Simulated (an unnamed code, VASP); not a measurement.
## AlSi23HO48 in VASP and in the unnamed code

```
CELL_PARAMETERS angstrom
9.83160 0.00000 0.00000
-4.91580 8.51441 0.00000
0.00000 0.00000 10.81820
ATOMIC_POSITIONS crystal
Si 0.26652 0.00591 0.16555
Si 0.00478 0.26684 0.33369
Si 0.23860 0.24052 0.99936
Si 0.26439 0.99147 0.66363
Si 0.98945 0.26476 0.83592
Si 0.22939 0.22235 0.50394
Si 0.27280 0.50397 0.17013
Si 0.00075 0.77147 0.33200
Si 0.23992 0.73941 0.00361
Si 0.00059 0.76136 0.83526
Si 0.23672 0.73276 0.49529
Si 0.77375 0.00131 0.16754
Si 0.49944 0.26899 0.33615
Si 0.72313 0.22764 0.00526
Si 0.76723 0.00036 0.66826
Si 0.49653 0.26214 0.83232
Si 0.73392 0.22943 0.49775
Si 0.76503 0.50095 0.17015
Si 0.50601 0.76944 0.33731
Si 0.73501 0.73423 0.00174
Si 0.76950 0.49465 0.66831
Si 0.50499 0.77157 0.83644
Si 0.73663 0.73539 0.50351
O 0.06693 0.19703 0.44186
O 0.30052 0.36787 0.11078
O 0.14152 0.43319 0.27887
O 0.20552 0.07262 0.05291
O 0.36382 0.29570 0.39566
O 0.43048 0.14329 0.22284
O 0.07744 0.22143 0.94031
O 0.28165 0.33455 0.62262
O 0.11275 0.44361 0.77364
O 0.20255 0.05176 0.54803
O 0.36664 0.30065 0.88864
O 0.42598 0.13074 0.72371
O 0.07443 0.71482 0.44042
O 0.29902 0.87052 0.11220
O 0.13220 0.93679 0.27193
O 0.21228 0.57478 0.06066
O 0.37222 0.80593 0.38784
O 0.43805 0.63850 0.22763
O 0.07254 0.70731 0.94776
O 0.29615 0.85489 0.61259
O 0.13056 0.92382 0.77202
O 0.20468 0.56508 0.54139
O 0.36665 0.80036 0.89165
O 0.44463 0.64195 0.73045
O 0.56946 0.20323 0.44227
O 0.78772 0.36071 0.11280
O 0.63753 0.43543 0.28208
O 0.70137 0.06523 0.06141
O 0.86478 0.29163 0.38871
O 0.93905 0.14303 0.21868
O 0.55932 0.19801 0.94565
O 0.79724 0.35929 0.60871
O 0.63822 0.42471 0.77662
O 0.70416 0.06475 0.55635
O 0.85283 0.29007 0.89356
O 0.93292 0.14111 0.72335
O 0.56903 0.70468 0.45008
O 0.80907 0.87071 0.10716
O 0.64934 0.93075 0.28103
O 0.70235 0.56872 0.06032
O 0.86217 0.79601 0.39030
O 0.93176 0.63800 0.22373
O 0.57149 0.71533 0.95256
O 0.79991 0.86581 0.61359
O 0.64359 0.93946 0.78239
O 0.71609 0.57381 0.56177
O 0.85819 0.78370 0.88639
O 0.93858 0.61837 0.73257
Al 0.27909 0.50268 0.65794
H 0.05558 0.50568 0.75774
```

Alike in both runs: task single point; functional PBE; k mesh 1 × 1 × 1; occupations gaussian, width 0.02 eV; no spin polarisation.

|  | VASP | unnamed code |
| --- | --- | --- |
| version | VASP 6.6.1 | unnamed code |
| potentials or method | VASP PAW PBE potentials, release 64 (Si, O, Al, H) | scalar-relativistic, plane waves, PAW |
| plane-wave cutoff (eV) | 520 | 420 |
| valence electrons in the cell | 384 | 384 |

```csv
,VASP,unnamed code,unnamed code less VASP
gap on the k mesh at the Fermi level (eV),5.51,5.51,+0.004
least direct gap on the mesh (eV),5.51,5.51,+0.004
```

Cost of the runs:

|  | VASP | unnamed code |
| --- | --- | --- |
| wall time | not given | 4.4 s |
| run on | 1 core | 4 threads |
| processor | Intel Xeon Platinum 8259CL (Skylake/Cascade Lake) | Intel Xeon Platinum 8175M (Skylake/Cascade Lake) |
| launch command | `mpirun -np 1 vasp_gam > vasp.out` | `dft run input.yaml --threads 4 --pin off --max-ram 16384MiB --backend cpu --events-out ev --progress --plain --runs-dir out` |

Each run was timed once on a shared host, so it is rough. A time includes anything else that the run computed. The unnamed code was a development build.
